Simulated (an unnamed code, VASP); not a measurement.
## ZnO2: VASP beside the unnamed code

INCAR

```
PREC     = Accurate       # precision mode
ENCUT    = 600            # plane-wave cutoff, eV
EDIFF    = 1E-6           # SCF threshold, eV
ISMEAR   = 0              # smearing method
SIGMA    = 0.05           # smearing width, eV
LREAL    = F              # projectors in reciprocal space
LASPH    = T              # aspherical terms in the spheres
NELM     = 120            # most SCF steps
ALGO     = Normal         # electronic algorithm
ISIF     = 2              # what is computed and relaxed
LWAVE    = F              # write WAVECAR
LCHARG   = T              # write CHGCAR
LELF     = T              # ELF
LVHAR    = T            
NBANDS   = 60             # bands
GGA_COMPAT= F
```

File KPOINTS:

```
regular mesh
0
Gamma
  6 6 6
```

The input POSCAR:

```
ZnO2
1.0
    4.8341317217      0.0000000000      0.0000000000
    0.0000000000      4.8341317217      0.0000000000
    0.0000000000      0.0000000000      4.8341317217
Zn O
4 8
Direct
    0.0000000000      0.5000000000      0.5000000000
    0.5000000000      0.5000000000      0.0000000000
    0.5000000000      0.0000000000      0.5000000000
    0.0000000000      0.0000000000      0.0000000000
    0.4124106084      0.0875893916      0.9124106084
    0.0875893916      0.9124106084      0.4124106084
    0.9124106084      0.4124106084      0.0875893916
    0.5875893916      0.5875893916      0.5875893916
    0.4124106084      0.4124106084      0.4124106084
    0.0875893916      0.5875893916      0.9124106084
    0.9124106084      0.0875893916      0.5875893916
    0.5875893916      0.9124106084      0.0875893916
```

Input for the unnamed code:

```yaml
crystal:
  lattice:
    - [4.8341317217, 0.0, 0.0]
    - [0.0, 4.8341317217, 0.0]
    - [0.0, 0.0, 4.8341317217]
  atoms:
    - { symbol: Zn, position: [0.0, 0.5, 0.5] }
    - { symbol: Zn, position: [0.5, 0.5, 0.0] }
    - { symbol: Zn, position: [0.5, 0.0, 0.5] }
    - { symbol: Zn, position: [0.0, 0.0, 0.0] }
    - { symbol: O, position: [0.4124106094, 0.0875893906, 0.9124106094] }
    - { symbol: O, position: [0.0875893906, 0.9124106094, 0.4124106094] }
    - { symbol: O, position: [0.9124106094, 0.4124106094, 0.0875893906] }
    - { symbol: O, position: [0.5875893906, 0.5875893906, 0.5875893906] }
    - { symbol: O, position: [0.4124106094, 0.4124106094, 0.4124106094] }
    - { symbol: O, position: [0.0875893906, 0.5875893906, 0.9124106094] }
    - { symbol: O, position: [0.9124106094, 0.0875893906, 0.5875893906] }
    - { symbol: O, position: [0.5875893906, 0.9124106094, 0.0875893906] }
basis:
  ecutwfc: 520.0
kpoints:
  mp_grid: { grid: [6, 6, 6] }
hamiltonian:
  xc: lda
  pseudopotentials: { kind: paw, paw: { folder: soft_1 } }
scf:
  occupations: { method: gaussian, width: 0.05 }
output:
  forces: true
  stress: true
  eigenvalues: true
```

Alike in both runs: task single point; functional LDA; k mesh 6 × 6 × 6; occupations gaussian, width 0.05 eV; no spin polarisation.

|  | VASP | unnamed code |
| --- | --- | --- |
| version | VASP 6.6.1 | unnamed code |
| potentials or method | VASP PAW LDA potentials, release 64 (Zn, O), cutoff 600 eV | scalar-relativistic, plane waves, PAW |
| valence electrons in the cell | 96 | 96 |

VASP gave:

- gap on the k mesh at the Fermi level (eV): 2.25
- least direct gap on the mesh (eV): 2.40
- pressure (GPa): -2.2
- rms of the force components (eV/Å): 0.069

**Question.** Estimate the unnamed code's values.

**Answer.** gap on the k mesh at the Fermi level (eV): 2.27; least direct gap on the mesh (eV): 2.42; pressure (GPa): -3.6; rms of the force components (eV/Å): 0.061.

LDA's correlation is that of Perdew and Zunger in VASP and of Perdew and Wang (1992) in the unnamed code. Atom by atom the forces differ by 0.130 eV/Å (rms over components). One of these differences is far larger than is usual between the two programs; its cause wasn't traced.

How long it took:

|  | VASP | unnamed code |
| --- | --- | --- |
| wall time | not given | 4.4 s |
| run on | 1 core | 4 threads |
| processor | Intel Xeon 6975P-C (Granite Rapids) | Arm Neoverse V1 |
| launch command | `mpirun -np 1 vasp_std > vasp.out` | `dft run input.yaml --threads 4 --pin off --max-ram 8192MiB --backend cpu --events-out ev --progress --plain --runs-dir out` |

Each run was timed once on a host shared with other jobs, which can slow it. A time includes anything else that the run computed. The unnamed code was a development build.
